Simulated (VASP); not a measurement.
# Be2Si in VASP: notebook

The runs below take Be2Si through single point, with PBE+D3(BJ).

All numbers are computed with VASP 6.6.1; they aren't measurements. Logs are shortened: lines on timing, memory, paths and dates and some standing lists are left out, and cuts for length are marked.

### Step 1. The cell of the first run

The cell holds a sheet with vacuum, 6 atoms: a = 3.774 Å, b = 3.774 Å, c = 19.000 Å, α = 90.00°, β = 90.00°, γ = 120.00°.

### Step 2. Single point, PBE+D3(BJ)

INCAR reads:

```
PREC = Accurate
ENCUT = 520
EDIFF = 1E-6
ISMEAR = 0
SIGMA = 0.1
LREAL = False
LASPH = True
NELM = 60
ALGO = Normal
ISIF = 2
LWAVE = False
LCHARG = True
LDIPOL = True
IDIPOL = 3
DIPOL = 0.5 0.5 0.500
GGA = PE
IVDW = 12
LELF = True
LVHAR = True
LVACPOTAV = True
NBANDS = 17
```

KPOINTS reads:

```
Automatic mesh
0
Gamma
  6 6 1
```

POSCAR reads:

```
Be2Si
1.0
    3.7736951000      0.0000000000      0.0000000000
   -1.8868475500      3.2681160000      0.0000000000
    0.0000000000      0.0000000000     19.0000000000
Be Si
4 2
Direct
    0.0000000000      0.0000000000      0.4147368400
    0.3333333300      0.6666666700      0.3775805200
    0.3333333300      0.6666666700      0.5852631600
    0.6666666700      0.3333333300      0.6224194800
    0.6666666700      0.3333333300      0.4024024800
    0.0000000000      0.0000000000      0.5975975200
```

Potentials or basis: VASP PAW PBE potentials, release 64 (Be, Si).

Command:

```
$ cat potpaw_PBE.64/Be/POTCAR potpaw_PBE.64/Si/POTCAR > POTCAR
$ mpirun -np 1 vasp_std > vasp.out
```

OUTCAR:

```text
PREC = Accurate
   ENCUT = 520
   EDIFF = 1E-6
   ISMEAR = 0
   LREAL = False
   LASPH = True
   NELM = 60
   ISIF = 2
   GGA = PE
   IVDW = 12
 IVDW          = 12

 ion  position               nearest neighbor table
   1  0.000  0.000  0.415-   5 2.19   5 2.19   5 2.19   2 2.29   2 2.29   2 2.29
   2  0.333  0.667  0.378-   5 2.23   5 2.23   5 2.23   1 2.29   1 2.29   1 2.29
   3  0.333  0.667  0.585-   6 2.19   6 2.19   6 2.19   4 2.29   4 2.29   4 2.29
   4  0.667  0.333  0.622-   6 2.23   6 2.23   6 2.23   3 2.29   3 2.29   3 2.29
   5  0.667  0.333  0.402-   1 2.19   1 2.19   1 2.19   2 2.23   2 2.23   2 2.23
   6  0.000  0.000  0.598-   3 2.19   3 2.19   3 2.19   4 2.23   4 2.23   4 2.23

  LATTYP: Found a hexagonal cell.
 ALAT       =     3.7736951000
 C/A-ratio  =     5.0348529747

  Lattice vectors:

 A1 = (   3.7736951000,   0.0000000000,   0.0000000000)
 A2 = (  -1.8868475500,   3.2681160000,   0.0000000000)
 A3 = (   0.0000000000,   0.0000000000,  19.0000000000)

Analysis of symmetry for initial positions (statically):
=====================================================================
 Subroutine PRICEL returns:
 Original cell was already a primitive cell.

 Routine SETGRP: Setting up the symmetry group for a
 hexagonal supercell.

 Subroutine GETGRP returns: Found  6 space group operations
 (whereof  6 operations were pure point group operations)
 out of a pool of 24 trial point group operations.

The static configuration has the point symmetry C_3v.

Analysis of symmetry for dynamics (positions and initial velocities):
=====================================================================
 Subroutine PRICEL returns:
 Original cell was already a primitive cell.

 Routine SETGRP: Setting up the symmetry group for a
 hexagonal supercell.

 Subroutine GETGRP returns: Found  6 space group operations
 (whereof  6 operations were pure point group operations)
 out of a pool of 24 trial point group operations.

The dynamic configuration has the point symmetry C_3v.

 Subroutine INISYM returns: Found  6 space group operations
 (whereof  6 operations are pure point group operations),
 and found     1 'primitive' translations

----------------------------------------------------------------------------------------

                                     Primitive cell

  volume of cell :     234.3246

  direct lattice vectors                    reciprocal lattice vectors
     3.773695100  0.000000000  0.000000000     0.264992262  0.152993345  0.000000000
    -1.886847550  3.268116000  0.000000000     0.000000000  0.305986691  0.000000000
     0.000000000  0.000000000 19.000000000     0.000000000  0.000000000  0.052631579

  length of vectors
     3.773695100  3.773695254 19.000000000     0.305986703  0.305986691  0.052631579

  position of ions in fractional coordinates (direct lattice)
     0.000000000  0.000000000  0.414736840
     0.333333330  0.666666670  0.377580520
     0.333333330  0.666666670  0.585263160
     0.666666670  0.333333330  0.622419480
     0.666666670  0.333333330  0.402402480
     0.000000000  0.000000000  0.597597520

  ion indices of the primitive-cell ions
   primitive index   ion index
                 1           1
                 2           2
                 3           3
                 4           4
                 5           5
                 6           6

----------------------------------------------------------------------------------------

 KPOINTS: Automatic mesh

Automatic generation of k-mesh.
 Grid dimensions read from file:
 generate k-points for:    6    6    1

 Generating k-lattice:

  Cartesian coordinates                     Fractional coordinates (reciprocal lattice)
     0.044165377  0.025498891  0.000000000     0.166666667  0.000000000  0.000000000
     0.000000000  0.050997782  0.000000000     0.000000000  0.166666667  0.000000000
     0.000000000  0.000000000  0.052631579     0.000000000  0.000000000  1.000000000

  Length of vectors
     0.050997784  0.050997782  0.052631579

  Shift w.r.t. Gamma in fractional coordinates (k-lattice)
     0.000000000  0.000000000  0.000000000

 Subroutine IBZKPT returns following result:
 ===========================================

 Found      7 irreducible k-points:

 Following reciprocal coordinates:
            Coordinates               Weight
  0.000000  0.000000  0.000000      1.000000
  0.166667 -0.000000  0.000000      6.000000
  0.333333 -0.000000  0.000000      6.000000
  0.500000 -0.000000  0.000000      3.000000
  0.166667  0.166667  0.000000      6.000000
  0.333333  0.166667  0.000000     12.000000
  0.333333  0.333333  0.000000      2.000000
   k-points           NKPTS =      7   k-points in BZ     NKDIM =      7   number of bands    NBANDS=     17
   number of dos      NEDOS =    301   number of ions     NIONS =      6
   total plane-waves  NPLWV = 112896
   dimension x,y,z NGX =    28 NGY =   28 NGZ =  144
   dimension x,y,z NGXF=    56 NGYF=   56 NGZF=  288
   ions per type =               4   2
   NGX,Y,Z   is equivalent  to a cutoff of  12.34, 12.34, 12.60 a.u.
   NGXF,Y,Z  is equivalent  to a cutoff of  24.67, 24.67, 25.20 a.u.
 SYSTEM =  unknown system
   PREC   = accura    normal or accurate (medium, high low for compatibility)
   ISTART =      0    job   : 0-new  1-cont  2-samecut
   ICHARG =      2    charge: 1-file 2-atom 10-const
   ISPIN  =      1    spin polarized calculation?
   LNONCOLLINEAR =      F non collinear calculations
   LSORBIT =      F    spin-orbit coupling
   LASPH  =      T    aspherical Exc in radial PAW
   ENCUT  =  520.0 eV  38.22 Ry    6.18 a.u.   7.02  7.02 35.33*2*pi/ulx,y,z
   NELM   =     60;   NELMIN=  2; NELMDL= -5     # of ELM steps
   EDIFF  = 0.1E-05   stopping-criterion for ELM
   LREAL  =      F    real-space projection
   EDIFFG = 0.1E-04   stopping-criterion for IOM
   NSW    =      0    number of steps for IOM
   IBRION =     -1    ionic relax: 0-MD 1-quasi-New 2-CG
   NFREE  =      0    steps in history (QN), initial steepest desc. (CG)
   ISIF   =      2    stress and relaxation
   ISYM   =      2    0-nonsym 1-usesym 2-fastsym
   POTIM  = 0.5000    time-step for ionic-motion
   TEBEG  =    0.0;   TEEND  =   0.0 temperature during run
   PSTRESS=    0.0 pullay stress
   NELECT =      16.0000    total number of electrons
   NUPDOWN=      -1.0000    fix difference up-down
   EMIN   =  10.00;   EMAX   =-10.00  energy-range for DOS
   EFERMI =   0.00;   METHOD = LEGACY
   ISMEAR =     0;   SIGMA  =   0.10  broadening in eV -4-tet -1-fermi 0-gaus
   EFERMI_NEDOS =   21; number of points for ismear=-14 and -15
   IALGO  =     38    algorithm
   IMIX   =      4    mixing-type and parameters
     AMIX     =   0.40;   BMIX     =  1.00
     AMIX_MAG =   1.60;   BMIX_MAG =  1.00
  volume/ion in A,a.u.               =      39.05       263.55
  Fermi-wavevector in a.u.,A,eV,Ry     =   0.669127  1.264468  6.091758  0.447732
  Thomas-Fermi vector in A             =   1.744248
   LORBIT       =      0    0 simple, 1 ext, 2 COOP (PROOUT), +10 PAW based schemes
   GGA     = PE    functional components
   LHFCALC =     F    Hartree Fock is set to
   AEXX    =    0.0000 exact exchange contribution
   IVDW    =    12    specifies the selected vdW correction
   LEPSILON=     F    determine dielectric tensor
   LRPA    =     F    only Hartree local field effects (RPA)
 non-spin polarized calculation
 Gauss-broadening in eV      SIGMA  =   0.10
  energy-cutoff  :      520.00
  volume of cell :      234.32
 maximum number of plane-waves:      6331
 NGX is ok and might be reduce to    28

 number of electron      16.0000000 magnetization

 dipolmoment           0.000000      0.000000     -0.022151 electrons x Angstroem

 Free energy of the ion-electron system (eV)
  ---------------------------------------------------
  ext. energy  EPLUGINS =         0.00000000
  ---------------------------------------------------
  free energy    TOTEN  =       -22.49928098 eV

  energy without entropy =      -22.49550914  energy(sigma->0) =      -22.49739506

 E-fermi :  -0.9501     XC(G=0):  -4.1521

 val. band max:       -1.0213911332   @ k =   0.3333   0.3333   0.0000
 cond. band min:      -0.8788053537   @ k =   0.0000   0.0000   0.0000
 fundamental gap:      0.1425857795
 Fermi energy:        -0.9500960424

 k-point     1 :       0.0000    0.0000    0.0000
  band No.  band energies     occupation
      1     -11.6074      2.00000
      2     -11.2074      2.00000
      3      -5.0480      2.00000
      4      -3.4251      2.00000
      5      -1.5319      2.00000
      6      -1.5319      2.00000
      7      -1.2851      2.00000
      8      -1.2851      2.00000
      9      -0.8788      0.31336
     10      -0.8788      0.31335
     11      -0.6399      0.00001
     12      -0.6399      0.00001
     13       1.1759      0.00000
     14       2.5672      0.00000
     15       3.2732      0.00000
     16       3.4996      0.00000
     17       3.8069      0.00000

 k-point     2 :       0.1667   -0.0000    0.0000
  band No.  band energies     occupation
      1     -11.3152      2.00000
      2     -10.9224      2.00000
      3      -4.7088      2.00000
      4      -3.7930      2.00000
      5      -3.4920      2.00000
      6      -3.0523      2.00000
      7      -3.0178      2.00000
      8      -2.7399      2.00000
      9       0.0686      0.00000
     10       0.3865      0.00000
     11       1.2204      0.00000
     12       1.4632      0.00000
     13       1.4848      0.00000
     14       2.7826      0.00000
     15       3.6002      0.00000
     16       3.9145      0.00000
     17       4.6042      0.00000

 k-point     3 :       0.3333   -0.0000    0.0000
  band No.  band energies     occupation
      1     -10.4865      2.00000
      2     -10.1230      2.00000
      3      -6.2209      2.00000
      4      -5.9119      2.00000
      5      -4.0796      2.00000
      6      -3.7999      2.00000
      7      -3.6424      2.00000
      8      -2.0997      2.00000
      9       0.1233      0.00000
     10       0.5105      0.00000
     11       0.6957      0.00000
     12       1.7918      0.00000
     13       2.9473      0.00000
     14       3.8602      0.00000
     15       3.8621      0.00000
     16       4.1740      0.00000
     17       4.7150      0.00000

 k-point     4 :       0.5000   -0.0000    0.0000
  band No.  band energies     occupation
      1      -9.6731      2.00000
      2      -9.4061      2.00000
      3      -7.5210      2.00000
      4      -7.2648      2.00000
      5      -4.4362      2.00000
      6      -4.1559      2.00000
      7      -2.2610      2.00000
      8      -1.6520      2.00000
      9      -0.4819      0.00000
     10      -0.0236      0.00000
     11       0.1966      0.00000
     12       0.5383      0.00000
     13       3.6137      0.00000
     14       4.0065      0.00000
     15       4.6060      0.00000
     16       5.1995      0.00000
     17       5.5290      0.00000

 k-point     5 :       0.1667    0.1667    0.0000
  band No.  band energies     occupation
      1     -10.7496      2.00000
      2     -10.3738      2.00000
      3      -5.1839      2.00000
      4      -4.9507      2.00000
      5      -4.5893      2.00000
      6      -4.3563      2.00000
      7      -3.9198      2.00000
      8      -2.3874      2.00000
      9       1.4465      0.00000
     10       1.6447      0.00000
     11       1.7869      0.00000
     12       2.0599      0.00000
     13       2.1172      0.00000
     14       2.5694      0.00000
     15       2.7669      0.00000
     16       3.5527      0.00000
     17       4.1489      0.00000

 k-point     6 :       0.3333    0.1667    0.0000
  band No.  band energies     occupation
      1      -9.7842      2.00000
      2      -9.4709      2.00000
      3      -6.9688      2.00000
      4      -6.6872      2.00000
      5      -5.4030      2.00000
      6      -5.1093      2.00000
      7      -2.6374      2.00000
      8      -1.2695      1.99999
      9      -0.1820      0.00000
     10       0.9961      0.00000
     11       1.5170      0.00000
     12       1.9038      0.00000
     13       2.0966      0.00000
     14       2.8007      0.00000
     15       4.4693      0.00000
     16       4.8582      0.00000
     17       5.2435      0.00000

 k-point     7 :       0.3333    0.3333    0.0000
  band No.  band energies     occupation
      1      -9.2379      2.00000
      2      -9.0002      2.00000
      3      -6.8052      2.00000
      4      -6.7966      2.00000
      5      -6.5068      2.00000
      6      -6.4977      2.00000
      7      -1.5017      2.00000
      8      -1.0214      1.68667
      9      -0.2042      0.00000
     10       0.5707      0.00000
     11       0.9826      0.00000
     12       1.1257      0.00000
     13       4.3865      0.00000
     14       4.4214      0.00000
     15       4.8327      0.00000
     16       4.9874      0.00000
     17       5.1794      0.00000

------------------------ aborting loop because EDIFF is reached ----------------------------------------

 Edisp (eV)   -1.07145

 E8    (eV) :    -0.4156

  FORCE on cell =-STRESS in cart. coord.  units (eV):
  Direction    XX          YY          ZZ          XY          YZ          ZX
  --------------------------------------------------------------------------------------
  -------------------------------------------------------------------------------------
  Total      -2.40465    -2.40465    -1.53723     0.00000     0.00000     0.00000
  in kB     -16.44165   -16.44165   -10.51068     0.00000     0.00000     0.00000
  external pressure =      -14.46 kB  Pullay stress =        0.00 kB

 VOLUME and BASIS-vectors are now :
 -----------------------------------------------------------------------------
  energy-cutoff  :      520.00
  volume of cell :      234.32
      direct lattice vectors                 reciprocal lattice vectors
     3.773695100  0.000000000  0.000000000     0.264992262  0.152993345  0.000000000
    -1.886847550  3.268116000  0.000000000     0.000000000  0.305986691  0.000000000
     0.000000000  0.000000000 19.000000000     0.000000000  0.000000000  0.052631579

 POSITION                                       TOTAL-FORCE (eV/Angst)
 -----------------------------------------------------------------------------------
      0.00000      0.00000      7.88000        -0.000000     -0.000000     -0.082858
     -0.00000      2.17874      7.17403         0.000000     -0.000000      0.443643
     -0.00000      2.17874     11.12000        -0.000000      0.000000      0.319798
      1.88685      1.08937     11.82597         0.000000      0.000000     -0.457791
      1.88685      1.08937      7.64565         0.000000     -0.000000     -0.090492
      0.00000      0.00000     11.35435         0.000000      0.000000     -0.132299
 -----------------------------------------------------------------------------------
    total drift:                               -0.000001      0.000000      0.000009

  FREE ENERGIE OF THE ION-ELECTRON SYSTEM (eV)
  ---------------------------------------------------
  free  energy   TOTEN  =       -23.5707326476 eV

  energy  without entropy=      -23.5669608111  energy(sigma->0) =      -23.56884673

 vacuum level on the upper side and lower side of the slab         3.264         3.589
```

Run time: 25 s. Hardware: 1 thread of Intel Xeon 6975P-C (Granite Rapids), shared host; peak memory 0.33 GiB.

Results:

| Property | Result |
| --- | --- |
| Free energy | -23.5707 eV |
| Largest force | 0.458 eV/Å |
| Band gap on the k mesh | 0.14 eV (least direct gap 0.41 eV) |
| Dispersion energy per atom | -0.179 eV |

Forces on the atoms (eV/Å):
```
Be   0.000  0.000 -0.083
Be   0.000  0.000  0.444
Be   0.000  0.000  0.320
Be   0.000  0.000 -0.458
Si   0.000  0.000 -0.090
Si   0.000  0.000 -0.132
```

Levels at points of the mesh, in eV from the valence-band top:
```csv
k point,band 4,band 5,band 6,band 7,band 8,band 9,band 10,band 11,band 12,band 13
"(0.00, 0.00, 0.00)",-2.40,-0.51,-0.51,-0.26,-0.26,0.14,0.14,0.38,0.38,2.20
"(0.50, 0.00, 0.00)",-6.24,-3.41,-3.13,-1.24,-0.63,0.54,1.00,1.22,1.56,4.64
```

(Continued in part 2 of 2.)
